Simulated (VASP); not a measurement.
Here is a VASP 6.6.1 calculation.

Contents of POSCAR:

```
Li8Nb8HO23
1.0
    2.5949501352      1.4981951591      4.6722232478
   -5.1899002704      2.9963903182      9.3444464955
    0.0000000000     -5.9927806363      9.3444464955
Li Nb O H
8 8 23 1
Direct
    0.7323786385      0.3444645952      0.3557022706
    0.2087721556      0.1223378197      0.1077911191
    0.7129186195      0.3596853231      0.8634274884
    0.2265541272      0.1066222022      0.6065033415
    0.7333828430      0.8609311914      0.3651728831
    0.2258993689      0.6052087361      0.1115635987
    0.7277484410      0.8549585352      0.8540181016
    0.2066376061      0.6127375640      0.6141811492
    0.9864340907      0.5008420010      0.5011937796
    0.4985440512      0.2481105639      0.2505210322
    1.0001142589      0.4969749260      1.0011318243
    0.5012627279      0.2510674242      0.7458819746
    1.0043156238      0.9953091540      0.5003478715
    0.5103078129      0.7734270139      0.2353589402
    1.0171653976      1.0038455424      0.9908656133
    0.5012945021      0.7471643445      0.7507091154
    0.2847830903      0.3262180079      0.4406829596
    0.6452092950      0.4403211038      0.1400841652
    0.8920782228      0.1361759564      0.3222400619
    0.3905208357      0.0683059005      0.3918173137
    0.7812238422      0.1916884844      0.0721851212
    0.1424602564      0.3857211422      0.1951944482
    0.2805828771      0.3208793738      0.9414118893
    0.6347462610      0.4446581048      0.6392194128
    0.8920768228      0.1393743523      0.8187282624
    0.3877915318      0.0694625340      0.8895209207
    0.7799441757      0.1916404055      0.5713273268
    0.1503544756      0.3907823754      0.6868230892
    0.2773802342      0.8141850677      0.4463764258
    0.6352883336      0.9498437550      0.1378711506
    0.8902855037      0.6389461844      0.3194507170
    0.7693321627      0.6892655259      0.0789994937
    0.1409746303      0.8846144998      0.1965628810
    0.2733460838      0.8210020238      0.9444284513
    0.6451914688      0.9416321505      0.6404161361
    0.8858617333      0.6395165037      0.8234677085
    0.3879793102      0.5697418816      0.8906613670
    0.7887916697      0.6897443581      0.5710866404
    0.1467011848      0.8859712160      0.6937510160
    0.3797215279      0.5804426399      0.3869842899
```

INCAR.step1

```
PREC = Accurate
ENCUT = 520
EDIFF = 1E-5
ISMEAR = -1
SIGMA = 0.01
LREAL = Auto
LASPH = T
NELM = 60
ALGO = Normal
ISIF = 2
LWAVE = T
NBANDS = 160
GGA = PE
NELECT = 266.0
```

The input INCAR.step2:

```
PREC = Accurate
ENCUT = 520
EDIFF = 1E-6
ISMEAR = -1
SIGMA = 0.01
LREAL = Auto
LASPH = T
NELM = 60
ALGO = Normal
ISIF = 2
LWAVE = F
LCHARG = T
GGA = PE
LHFCALC = T
HFSCREEN = 0.2079
PRECFOCK = Fast
LELF = T
LVHAR = T
NBANDS = 160
ISTART = 1
NELECT = 266.0
```

KPOINTS

```
Automatic mesh
0
Gamma
  1 1 1
  0.25 0.25 0.25
```

Potentials or basis: VASP PAW PBE potentials, release 64 (Li_sv, Nb_sv, O, H).

Run with:

```console
$ cat potpaw_PBE.64/Li_sv/POTCAR potpaw_PBE.64/Nb_sv/POTCAR potpaw_PBE.64/O/POTCAR potpaw_PBE.64/H/POTCAR > POTCAR
$ cp INCAR.step1 INCAR
$ mpirun -np 1 vasp_std > vasp.out
$ cp INCAR.step2 INCAR
$ mpirun -np 1 vasp_std > vasp.out
```

(1) Estimate the largest force.

## Answers

(1) 0.509 eV/Å.

Caveat: the k points lie up to 1.14 Å⁻¹ apart, too coarse for converged energies, forces and pressures; the cell carries a net charge on a neutralising background, which shifts energy and pressure; the PAW data sets were made with another functional, which shifts forces and pressure a little.

Time and hardware: the HSE06 single point behind this (40 atoms in its input) took 60 min of wall time on one MPI rank of virtual AMD Turin. The host was shared with other jobs.
